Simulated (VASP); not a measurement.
# GaSb4 (I4/mmm) in VASP: a series of runs

The runs below take GaSb4 through single point, relaxation of cell and atoms, with PBE.

All numbers are computed with VASP 6.6.1; they aren't measurements. Logs are shortened: lines on timing, memory, paths and dates and some standing lists are left out, and cuts for length are marked.

### 1 The cell of the first run

It takes space group I4/mmm (No. 139, tetragonal). Conventional cell: a = 5.568 Å, b = 5.568 Å, c = 9.041 Å, α = 90.00°, β = 90.00°, γ = 90.00°. Within 3.7 Å of Ga (site symmetry 4/mmm) lie 6 Sb at 2.78 to 2.98 Å. Within 3.9 Å of Sb (site symmetry 4mm) lie 1 Ga at 2.98 Å and 5 Sb at 3.09 to 3.18 Å. Sb (site symmetry mmm) has 2 Ga at 2.78 Å and 4 Sb at 3.18 Å within 3.7 Å.

### 2 Single point, PBE

INCAR

```
PREC = Accurate
ENCUT = 520
EDIFF = 1E-6
ISMEAR = 0
SIGMA = 0.1
LREAL = F
LASPH = T
NELM = 100
ALGO = Normal
ISIF = 2
LWAVE = F
LCHARG = T
GGA = PE
LELF = T
LVHAR = T
NBANDS = 24
```

KPOINTS

```
regular mesh
0
Gamma
  10 10 10
```

POSCAR

```
GaSb4
1.0
   -2.7838288579      2.7838288579      4.5205545519
    2.7838288579     -2.7838288579      4.5205545519
    2.7838288579      2.7838288579     -4.5205545519
Ga Sb
1 4
Direct
    0.0000000000      0.0000000000      0.0000000000
    0.3292236009      0.3292236009      0.0000000000
    0.6707763991      0.6707763991      0.0000000000
    0.5000000000      0.0000000000      0.5000000000
    0.0000000000      0.5000000000      0.5000000000
```

Potentials or basis: VASP PAW PBE potentials, release 64 (Ga_d, Sb).

Run with:

```console
$ cat potpaw_PBE.64/Ga_d/POTCAR potpaw_PBE.64/Sb/POTCAR > POTCAR
$ mpirun -np 1 vasp_std > vasp.out
```

OUTCAR:

```text
PREC = Accurate
   ENCUT = 520
   EDIFF = 1E-6
   ISMEAR = 0
   LREAL = F
   LASPH = T
   NELM = 100
   ISIF = 2
   GGA = PE

 ion  position               nearest neighbor table
   1  0.000  0.000  0.000-   4 2.78   5 2.78   5 2.78   4 2.78   2 2.98   3 2.98
   2  0.329  0.329  0.000-   1 2.98   3 3.09   5 3.18   4 3.18   4 3.18   5 3.18
   3  0.671  0.671  0.000-   1 2.98   2 3.09   4 3.18   5 3.18   4 3.18   5 3.18
   4  0.500  0.000  0.500-   1 2.78   1 2.78   2 3.18   3 3.18   2 3.18   3 3.18
   5  0.000  0.500  0.500-   1 2.78   1 2.78   2 3.18   3 3.18   3 3.18   2 3.18

  LATTYP: Found a body centered tetragonal cell.
 ALAT       =     5.5676577158
 C/A-ratio  =     1.6238622353

  Lattice vectors:

 A1 = (  -2.7838288579,   2.7838288579,   4.5205545519)
 A2 = (   2.7838288579,  -2.7838288579,   4.5205545519)
 A3 = (   2.7838288579,   2.7838288579,  -4.5205545519)

Analysis of symmetry for initial positions (statically):
=====================================================================
 Subroutine PRICEL returns:
 Original cell was already a primitive cell.

 Routine SETGRP: Setting up the symmetry group for a
 body centered tetragonal supercell.

 Subroutine GETGRP returns: Found 16 space group operations
 (whereof 16 operations were pure point group operations)
 out of a pool of 16 trial point group operations.

The static configuration has the point symmetry D_4h.

Analysis of symmetry for dynamics (positions and initial velocities):
=====================================================================
 Subroutine PRICEL returns:
 Original cell was already a primitive cell.

 Routine SETGRP: Setting up the symmetry group for a
 body centered tetragonal supercell.

 Subroutine GETGRP returns: Found 16 space group operations
 (whereof 16 operations were pure point group operations)
 out of a pool of 16 trial point group operations.

The dynamic configuration has the point symmetry D_4h.

 Subroutine INISYM returns: Found 16 space group operations
 (whereof 16 operations are pure point group operations),
 and found     1 'primitive' translations

----------------------------------------------------------------------------------------

                                     Primitive cell

  volume of cell :     140.1318

  direct lattice vectors                    reciprocal lattice vectors
    -2.783828858  2.783828858  4.520554552     0.000000000  0.179608742  0.110605899
     2.783828858 -2.783828858  4.520554552     0.179608742  0.000000000  0.110605899
     2.783828858  2.783828858 -4.520554552     0.179608742  0.179608742  0.000000000

  length of vectors
     5.994565846  5.994565846  5.994565846     0.210933556  0.210933556  0.254005119

  position of ions in fractional coordinates (direct lattice)
     0.000000000  0.000000000  0.000000000
     0.329223601  0.329223601  0.000000000
     0.670776399  0.670776399  0.000000000
     0.500000000  0.000000000  0.500000000
     0.000000000  0.500000000  0.500000000

  ion indices of the primitive-cell ions
   primitive index   ion index
                 1           1
                 2           2
                 3           3
                 4           4
                 5           5

----------------------------------------------------------------------------------------

 KPOINTS: regular mesh

Automatic generation of k-mesh.
 Grid dimensions read from file:
 generate k-points for:   10   10   10

 Generating k-lattice:

  Cartesian coordinates                     Fractional coordinates (reciprocal lattice)
     0.000000000  0.017960874  0.011060590     0.100000000  0.000000000 -0.000000000
     0.017960874  0.000000000  0.011060590     0.000000000  0.100000000 -0.000000000
     0.017960874  0.017960874  0.000000000     0.000000000  0.000000000  0.100000000

  Length of vectors
     0.021093356  0.021093356  0.025400512

  Shift w.r.t. Gamma in fractional coordinates (k-lattice)
     0.000000000  0.000000000  0.000000000

 Subroutine IBZKPT returns following result:
 ===========================================

 Found    102 irreducible k-points:

 Following reciprocal coordinates:
            Coordinates               Weight
  0.000000  0.000000  0.000000      1.000000
  0.100000 -0.000000  0.000000      8.000000
  0.200000 -0.000000  0.000000      8.000000
  0.300000 -0.000000  0.000000      8.000000
  0.400000 -0.000000  0.000000      8.000000
  0.500000 -0.000000  0.000000      4.000000
[... 16 lines left out ...]
  0.300000  0.300000  0.000000      8.000000
  0.400000  0.300000  0.000000     16.000000
 [... further k-points ...]
   k-points           NKPTS =    102   k-points in BZ     NKDIM =    102   number of bands    NBANDS=     24
   number of dos      NEDOS =    301   number of ions     NIONS =      5
   total plane-waves  NPLWV = 110592
   dimension x,y,z NGX =    48 NGY =   48 NGZ =   48
   dimension x,y,z NGXF=    96 NGYF=   96 NGZF=   96
   ions per type =               1   4
   NGX,Y,Z   is equivalent  to a cutoff of  13.31, 13.31, 13.31 a.u.
   NGXF,Y,Z  is equivalent  to a cutoff of  26.62, 26.62, 26.62 a.u.
 SYSTEM =  unknown system
   PREC   = accura    normal or accurate (medium, high low for compatibility)
   ISTART =      0    job   : 0-new  1-cont  2-samecut
   ICHARG =      2    charge: 1-file 2-atom 10-const
   ISPIN  =      1    spin polarized calculation?
   LNONCOLLINEAR =      F non collinear calculations
   LSORBIT =      F    spin-orbit coupling
   LASPH  =      T    aspherical Exc in radial PAW
   ENCUT  =  520.0 eV  38.22 Ry    6.18 a.u.  11.15 11.15 11.15*2*pi/ulx,y,z
   NELM   =    100;   NELMIN=  2; NELMDL= -5     # of ELM steps
   EDIFF  = 0.1E-05   stopping-criterion for ELM
   LREAL  =      F    real-space projection
   EDIFFG = 0.1E-04   stopping-criterion for IOM
   NSW    =      0    number of steps for IOM
   IBRION =     -1    ionic relax: 0-MD 1-quasi-New 2-CG
   NFREE  =      0    steps in history (QN), initial steepest desc. (CG)
   ISIF   =      2    stress and relaxation
   ISYM   =      2    0-nonsym 1-usesym 2-fastsym
   POTIM  = 0.5000    time-step for ionic-motion
   TEBEG  =    0.0;   TEEND  =   0.0 temperature during run
   PSTRESS=    0.0 pullay stress
   NELECT =      33.0000    total number of electrons
   NUPDOWN=      -1.0000    fix difference up-down
   EMIN   =  10.00;   EMAX   =-10.00  energy-range for DOS
   EFERMI =   0.00;   METHOD = LEGACY
   ISMEAR =     0;   SIGMA  =   0.10  broadening in eV -4-tet -1-fermi 0-gaus
   EFERMI_NEDOS =   21; number of points for ismear=-14 and -15
   IALGO  =     38    algorithm
   IMIX   =      4    mixing-type and parameters
     AMIX     =   0.40;   BMIX     =  1.00
     AMIX_MAG =   1.60;   BMIX_MAG =  1.00
  volume/ion in A,a.u.               =      28.03       189.13
  Fermi-wavevector in a.u.,A,eV,Ry     =   1.010960  1.910437 13.905695  1.022040
  Thomas-Fermi vector in A             =   2.143981
   LORBIT       =      0    0 simple, 1 ext, 2 COOP (PROOUT), +10 PAW based schemes
   GGA     = PE    functional components
   LHFCALC =     F    Hartree Fock is set to
   AEXX    =    0.0000 exact exchange contribution
   IVDW    =     0    specifies the selected vdW correction
   LEPSILON=     F    determine dielectric tensor
   LRPA    =     F    only Hartree local field effects (RPA)
 non-spin polarized calculation
 Gauss-broadening in eV      SIGMA  =   0.10
  energy-cutoff  :      520.00
  volume of cell :      140.13
 maximum number of plane-waves:      3817
 NGX is ok and might be reduce to    48

 number of electron      32.9999997 magnetization

 Free energy of the ion-electron system (eV)
  ---------------------------------------------------
  ext. energy  EPLUGINS =         0.00000000
  ---------------------------------------------------
  free energy    TOTEN  =       -18.61164190 eV

  energy without entropy =      -18.59615299  energy(sigma->0) =      -18.60389745

 E-fermi :   6.6645     XC(G=0):  -9.7581

 val. band max:        6.6636388028   @ k =  -0.1000  -0.2000   0.1000
 cond. band min:       6.6676000645   @ k =   0.4000   0.1000   0.1000
 fundamental gap:      0.0039612617
 Fermi energy:         6.6644500977

 k-point     1 :       0.0000    0.0000    0.0000
  band No.  band energies     occupation
      1      -8.3312      2.00000
      2      -8.3234      2.00000
      3      -8.2675      2.00000
      4      -8.2675      2.00000
      5      -8.2555      2.00000
      6      -5.5609      2.00000
[... 16 lines left out ...]
     23      11.1845      0.00000
     24      13.7987      0.00000

 k-point     2 :       0.1000   -0.0000    0.0000
  band No.  band energies     occupation
      1      -8.3307      2.00000
      2      -8.3233      2.00000
      3      -8.2677      2.00000
      4      -8.2675      2.00000
      5      -8.2557      2.00000
      6      -5.5019      2.00000
[... 16 lines left out ...]
     23      11.0556      0.00000
     24      13.5761      0.00000

 k-point     3 :       0.2000   -0.0000    0.0000
  band No.  band energies     occupation
      1      -8.3296      2.00000
      2      -8.3226      2.00000
      3      -8.2681      2.00000
      4      -8.2674      2.00000
      5      -8.2562      2.00000
      6      -5.3269      2.00000
[... 16 lines left out ...]
     23      10.7744      0.00000
     24      12.7767      0.00000
[... 514 lines left out ...]
 k-point    23 :       0.3000    0.3000    0.0000
  band No.  band energies     occupation
      1      -8.3232      2.00000
      2      -8.3219      2.00000
      3      -8.2685      2.00000
      4      -8.2683      2.00000
      5      -8.2585      2.00000
      6      -4.3587      2.00000
[... 16 lines left out ...]
     23      10.5216      0.00000
     24      11.8245      0.00000

 k-point    24 :       0.4000    0.3000    0.0000
  band No.  band energies     occupation
      1      -8.3224      2.00000
      2      -8.3201      2.00000
      3      -8.2690      2.00000
      4      -8.2683      2.00000
      5      -8.2591      2.00000
      6      -4.0518      2.00000
[... 16 lines left out ...]
     23      10.8499      0.00000
     24      11.3042      0.00000

 [... further k-points ...]

------------------------ aborting loop because EDIFF is reached ----------------------------------------

  FORCE on cell =-STRESS in cart. coord.  units (eV):
  Direction    XX          YY          ZZ          XY          YZ          ZX
  --------------------------------------------------------------------------------------
  -------------------------------------------------------------------------------------
  Total       -0.0259595     -0.0259595     -0.0209656      0.0000000      0.0000000      0.0000000
  in kB       -0.2968038     -0.2968038     -0.2397067      0.0000000      0.0000000      0.0000000
  external PRESSURE =      -0.2777715 kB  Pullay stress =       0.0000000 kB

 VOLUME and BASIS-vectors are now :
 -----------------------------------------------------------------------------
  energy-cutoff  :      520.00
  volume of cell :      140.13
      direct lattice vectors                 reciprocal lattice vectors
    -2.783828858  2.783828858  4.520554552     0.000000000  0.179608742  0.110605899
     2.783828858 -2.783828858  4.520554552     0.179608742  0.000000000  0.110605899
     2.783828858  2.783828858 -4.520554552     0.179608742  0.179608742  0.000000000

 POSITION                                       TOTAL-FORCE (eV/Angst)
 -----------------------------------------------------------------------------------
      0.00000      0.00000      0.00000         0.000000      0.000000     -0.000000
      0.00000      0.00000      2.97655        -0.000000     -0.000000     -0.002108
      0.00000      0.00000      6.06456        -0.000000     -0.000000      0.002108
      0.00000      2.78383      0.00000         0.000000      0.000000     -0.000000
      2.78383      0.00000      0.00000         0.000000      0.000000     -0.000000
 -----------------------------------------------------------------------------------
    total drift:                               -0.000000      0.000000      0.000000

  FREE ENERGIE OF THE ION-ELECTRON SYSTEM (eV)
  ---------------------------------------------------
  free  energy   TOTEN  =       -18.6116419032 eV

  energy  without entropy=      -18.5961529938  energy(sigma->0) =      -18.60389745
```

It took 3.2 min on 1 thread of Intel Xeon 6975P-C (Granite Rapids), shared host; peak memory 0.51 GiB.

Results:

```
Free energy            : -18.6116 eV
Pressure               : 0.0 GPa
Band gap on the k mesh : zero (an odd number of electrons rules out a gap without spin polarisation)
```

Forces on the atoms (eV/Å):
```
Ga   0.000  0.000  0.000
Sb   0.000  0.000 -0.002
Sb   0.000  0.000  0.002
Sb   0.000  0.000  0.000
Sb   0.000  0.000  0.000
```

Levels at points of the mesh, in eV from the Fermi level:
| k point | band 13 | band 14 | band 15 | band 16 | band 17 | band 18 | band 19 | band 20 | band 21 | band 22 |
| --- | --- | --- | --- | --- | --- | --- | --- | --- | --- | --- |
| (0.00, 0.00, 0.00) | -2.79 | -2.10 | -2.10 | -1.70 | -1.70 | -1.50 | -1.01 | 3.20 | 3.51 | 4.52 |
| (0.50, 0.00, 0.00) | -3.45 | -1.83 | -1.17 | -0.33 | 0.27 | 0.49 | 1.56 | 2.47 | 2.49 | 4.00 |
| (0.50, 0.50, 0.00) | -1.32 | -0.85 | -0.55 | 0.25 | 0.43 | 0.81 | 1.72 | 2.67 | 2.75 | 2.77 |
| (0.50, 0.50, 0.50) | -1.40 | -1.40 | -0.67 | -0.50 | 0.33 | 0.39 | 0.49 | 0.49 | 2.75 | 2.75 |

Caveat: spin-orbit coupling is left out, which moves the levels of the heavy elements; an odd number of electrons without spin polarisation forces a metal; a magnetic or distorted state may lie lower.

### 3 Relaxation of cell and atoms, PBE

This run uses another cell than the first one, of 24.29 Å³/atom.

INCAR

```
  PREC = Accurate
  ENCUT = 600
  EDIFF = 1E-6
  ISMEAR = 0
  SIGMA = 0.1
  LREAL = False
  LASPH = True
  NELM = 100
  ALGO = Normal
  ISIF = 3
  LWAVE = False
  LCHARG = False
  GGA = PE
  IBRION = 2
  NSW = 90
  EDIFFG = -0.04
```

KPOINTS

```
Automatic mesh
0
Gamma
  6 6 6
```

POSCAR

```
GaSb4
1.0
   -2.4935995900      2.4935995900      4.8825292300
    2.4935995900     -2.4935995900      4.8825292300
    2.4935995900      2.4935995900     -4.8825292300
Ga Sb
1 4
Direct
    0.0000000000      0.0000000000      0.0000000000
    0.2370000000      0.2370000000      0.0000000000
    0.7630000000      0.7630000000      0.0000000000
    0.5000000000      0.0000000000      0.5000000000
    0.0000000000      0.5000000000      0.5000000000
```

Potentials or basis: VASP PAW PBE potentials, release 64 (Ga_d, Sb).

Run with:

```console
$ cat potpaw_PBE.64/Ga_d/POTCAR potpaw_PBE.64/Sb/POTCAR > POTCAR
$ mpirun -np 1 vasp_std > vasp.out
```

OUTCAR:

```text
PREC = Accurate
   ENCUT = 600
   EDIFF = 1E-6
   ISMEAR = 0
   LREAL = False
   LASPH = True
   NELM = 100
   ISIF = 3
   GGA = PE
   IBRION = 2
   NSW = 90
   EDIFFG = -0.04

 ion  position               nearest neighbor table
   1  0.000  0.000  0.000-   2 2.31   3 2.31   4 2.49   5 2.49   5 2.49   4 2.49
   2  0.237  0.237  0.000-   1 2.31   4 3.40   5 3.40   5 3.40   4 3.40   3 3.54   3 3.54   3 3.54
                             3 3.54   5 3.58   4 3.58   4 3.58   5 3.58
   3  0.763  0.763  0.000-   1 2.31   4 3.40   5 3.40   5 3.40   4 3.40   2 3.54   2 3.54   2 3.54
                             2 3.54   5 3.58   4 3.58   5 3.58   4 3.58
   4  0.500  0.000  0.500-   1 2.49   1 2.49   2 3.40   3 3.40   2 3.40   3 3.40   5 3.53   5 3.53
                             5 3.53   5 3.53   3 3.58   2 3.58   2 3.58   3 3.58
   5  0.000  0.500  0.500-   1 2.49   1 2.49   2 3.40   3 3.40   2 3.40   3 3.40   4 3.53   4 3.53
                             4 3.53   4 3.53   2 3.58   3 3.58   2 3.58   3 3.58

  LATTYP: Found a body centered tetragonal cell.
 ALAT       =     4.9871991800
 C/A-ratio  =     1.9580245560
[... 198 lines left out ...]
  external PRESSURE =     197.1107878 kB  Pullay stress =       0.0000000 kB
[... 1782 lines left out ...]
     19       8.4841      0.00000
     20      10.1068      0.00000

 [... further k-points ...]

[... ionic steps 4 to 35 ...]

--------------------------------------- Ionic step       36  -------------------------------------------

 number of electron      33.0000000 magnetization

------------------------ aborting loop because EDIFF is reached ----------------------------------------
[... 73 lines left out ...]
--------------------------------------- Ionic step       38  -------------------------------------------

 number of electron      32.9999999 magnetization

 Free energy of the ion-electron system (eV)
  ---------------------------------------------------
  ext. energy  EPLUGINS =         0.00000000
  ---------------------------------------------------
  free energy    TOTEN  =       -18.57976690 eV

  energy without entropy =      -18.56433309  energy(sigma->0) =      -18.57205000

 E-fermi :   6.7205     XC(G=0):  -9.7935

 val. band max:        6.7034098035   @ k =  -0.3333  -0.3333   0.3333
 cond. band min:       6.7224844909   @ k =   0.1667   0.1667   0.1667
 fundamental gap:      0.0190746873
 Fermi energy:         6.7204845121
[... 584 lines left out ...]
  FREE ENERGIE OF THE ION-ELECTRON SYSTEM (eV)
  ---------------------------------------------------
  free  energy   TOTEN  =       -18.5797668967 eV

  energy  without entropy=      -18.5643330944  energy(sigma->0) =      -18.57205000

 reached required accuracy - stopping structural energy minimisation
```

OSZICAR:

```text
N       E                     dE             d eps       ncg     rms          rms(c)
DAV:   1     0.239345269973E+03    0.23935E+03   -0.14389E+04  1228   0.185E+03
DAV:   2     0.112741318420E+02   -0.22807E+03   -0.22183E+03  1344   0.394E+02
DAV:   3    -0.136107431912E+02   -0.24885E+02   -0.23276E+02  1428   0.108E+02
DAV:   4    -0.148354066315E+02   -0.12247E+01   -0.11688E+01  1472   0.231E+01
[... 352 lines left out ...]
DAV:   3    -0.185798880267E+02    0.12576E-02   -0.16635E-03  1600   0.438E-01    0.521E-02
DAV:   4    -0.185797733083E+02    0.11472E-03   -0.23399E-04  1420   0.148E-01    0.183E-02
DAV:   5    -0.185797678674E+02    0.54409E-05   -0.14080E-05  1392   0.336E-02    0.871E-03
DAV:   6    -0.185797668057E+02    0.10616E-05   -0.27779E-06  1036   0.184E-02    0.192E-03
DAV:   7    -0.185797668967E+02   -0.90976E-07   -0.27693E-07   656   0.438E-03
  38 F= -.18579767E+02 E0= -.18572050E+02  d E =-.817592E-03
```

Wall time 23 min (1 thread of Intel Xeon 6975P-C (Granite Rapids), shared host); peak memory 0.45 GiB.

Results:

```yaml
Free_energy: -18.5798 eV
Relaxed_volume: 27.85 Å³/atom
Relaxed_cell: a = 5.978 Å, b = 5.978 Å, c = 5.978 Å, α = 124.57°, β = 124.57°, γ = 82.25°
Space_group_after_relaxing_to_0.1_Å: I4/mmm (No. 139)
Pressure_after_relaxing: 0.0 GPa
Largest_force_after_relaxing: 0.004 eV/Å
Band_gap_on_the_k_mesh: zero (an odd number of electrons rules out a gap without spin polarisation)
```

Forces in eV/Å, atoms in the order of the input:
```
Ga   0.000  0.000  0.000
Sb   0.000  0.000  0.004
Sb   0.000  0.000 -0.004
Sb   0.000  0.000  0.000
Sb   0.000  0.000  0.000
```

Stress tensor (GPa, compression positive):
```
 0.00  0.00  0.00
 0.00  0.00  0.00
 0.00  0.00 -0.10
```

Final structure:
```yaml
crystal:
  lattice:
    - [-2.78028, 2.78028, 4.50317]
    - [2.78028, -2.78028, 4.50317]
    - [2.78028, 2.78028, -4.50317]
  atoms:
    - { symbol: Ga, position: [0.00000, 0.00000, 0.00000] }
    - { symbol: Sb, position: [0.32605, 0.32605, 0.00000] }
    - { symbol: Sb, position: [0.67395, 0.67395, 0.00000] }
    - { symbol: Sb, position: [0.50000, 0.00000, 0.50000] }
    - { symbol: Sb, position: [0.00000, 0.50000, 0.50000] }
```

Levels at points of the mesh, in eV from the Fermi level:
```csv
k point,band 15,band 16,band 17,band 18,band 19,band 20
"(0.00, 0.00, 0.00)",-2.09,-1.75,-1.75,-1.52,-0.90,3.22
"(0.50, 0.00, 0.00)",-1.19,-0.33,0.33,0.53,1.52,2.42
"(0.50, 0.50, 0.00)",-0.57,0.28,0.47,0.85,1.80,2.61
"(0.50, 0.50, 0.50)",-0.55,-0.50,0.25,0.42,0.51,0.51
```

Caveat: spin-orbit coupling is left out, which moves the levels of the heavy elements; an odd number of electrons without spin polarisation forces a metal; a magnetic or distorted state may lie lower.
